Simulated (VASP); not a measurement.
Runs of VASP 6.6.1 on CoO. The structure is that of space group Pm-3m (No. 221), or close to it. The cells are those of the table. 

```tsv
potentials or basis	cell	cutoff (eV)	second run	gap on the mesh (eV)	pressure (GPa)
VASP PAW PBE potentials, release 64 (Co, O)	a = 2.716 Å, 2 atoms	520	-	none	-33.9
VASP PAW PBE potentials, release 64 (Co, O)	a = 2.535 Å, 2 atoms	520	-	none	-3.9
VASP PAW PBE potentials, release 64 (Co, O)	a = 2.596 Å, 2 atoms	520	-	none	-18.0
VASP PAW PBE potentials, release 64 (Co_sv, O)	a = 2.596 Å, 2 atoms	660	valence_matched	none	(a)
VASP PAW PBE potentials, release 64 (Co, O)	a = 2.631 Å, 2 atoms	520	-	none	(b)
```

Alike in all rows: task single point; level r2SCAN+U; no spin polarisation; Co d U = 3.32 eV; k mesh 10 × 10 × 10; smearing gaussian 0.02 eV.

Fill in the values left out.

(a) -17.7; (b) -24.2.

Caveats: the PAW data sets were made with another functional, which shifts forces and pressure a little; an odd number of electrons without spin polarisation forces a metal; a magnetic or distorted state may lie lower; the run has no spin polarisation; U without spin polarisation on a metal has little footing.

A gap of «none» marks levels without a gap at the run's occupations.

The runs don't all hold the same shells in valence.

Timing: 5 timed runs behind this (r2SCAN+U single point; inputs of 2 atoms) took 27 to 29 s of wall time each (median 29 s), on one MPI rank of AMD EPYC 9R45 (Zen 5) or Intel Xeon 6975P-C (Granite Rapids). Launch command: `mpirun -np 1 vasp_std > vasp.out`. The hosts were shared, so the times are rough.
